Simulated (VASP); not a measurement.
## Os: single point with PBE

Os:

```xyz
4
Lattice="2.8140 0.0000 0.0000 -1.4070 2.4370 0.0000 0.0000 0.0000 9.0330" Properties=species:S:1:pos:R:3 pbc="T T T"
Os    1.4070    2.4370    0.0000
Os    2.8140    0.0000    4.5165
Os    0.0000    1.6246    2.2582
Os    1.4070    0.8123    6.7747
```

```
Program                : VASP 6.6.1
Task                   : single point
Functional             : PBE
Potentials or basis    : VASP PAW PBE potentials, release 64 (Os)
Cutoff                 : 520 eV
k mesh                 : 15 × 15 × 4
Occupations            : fermi-dirac, width 0.1 eV
Spin                   : no spin polarisation
Dipole correction      : no
Further INCAR settings : ALGO = Normal; EDIFF = 1e-06; NBANDS = 24
```

The pressure is -25.6 GPa. The band gap on the k mesh is zero (bands 16 and 17 overlap by 3.04 eV).

Stress tensor (GPa, compression positive):
```
-25.70   0.00   0.00
  0.00 -25.70   0.00
  0.00   0.00 -25.46
```

Levels at points of the mesh, in eV from the Fermi level:
| k point | band 13 | band 14 | band 15 | band 16 | band 17 | band 18 | band 19 | band 20 |
| --- | --- | --- | --- | --- | --- | --- | --- | --- |
| (0.00, 0.00, 0.00) | -2.26 | -2.14 | -2.14 | -0.74 | -0.74 | -0.08 | 0.02 | 0.02 |
| (0.00, 0.00, 0.50) | -2.45 | -2.45 | -1.81 | -1.81 | -0.30 | -0.30 | -0.30 | -0.30 |

It took 2.1 min on 1 thread of AMD EPYC 7R43 64-Core Processor (Zen 3), with other jobs on the host, peak memory 0.2 GiB.

Caveat: the cell stands under tension; spin-orbit coupling is left out, which moves the levels of the heavy elements.
